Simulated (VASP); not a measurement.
A run of VASP 6.6.1 is set up as follows.

INCAR

```
SYSTEM = BN
PREC = Accurate
ENCUT = 600
EDIFF = 1E-6
ISMEAR = 0
SIGMA = 0.1
LREAL = .False.
LASPH = .True.
NELM = 120
ALGO = Normal
ISIF = 2
LWAVE = .False.
LCHARG = .False.
GGA = PE
NBANDS = 16
GGA_COMPAT = .False.
```

KPOINTS

```
Automatic mesh
0
Gamma
  8 6 8
  0 0 0
```

POSCAR

```
BN
1.0
    2.5630169028      0.0000000000      0.0000000000
    0.0000000000      3.6246532646      0.0000000000
    0.0000000000      0.0000000000      2.5630169028
B N
2 2
Direct
    0.0000000000      0.0000000000      0.0000000000
    0.5000000000      0.5000000000      0.5000000000
    0.0000000000      0.2500000000      0.5000000000
    0.5000000000      0.7500000000      0.0000000000
```

Potentials or basis: VASP PAW PBE potentials, release 64 (B, N).

Command:

```sh
$ cat potpaw_PBE.64/B/POTCAR potpaw_PBE.64/N/POTCAR > POTCAR
$ mpirun -np 1 vasp_std > vasp.out
```

(1) Estimate the pressure.

(2) Predict the band gap on the k mesh.

## Answers

(1) 0.0 GPa.

(2) 4.45 eV.

Time and hardware: the PBE single point behind this (4 atoms in its input) took 16 s on one MPI rank of Intel Xeon (Emerald Rapids). The host was shared, so the time is rough.
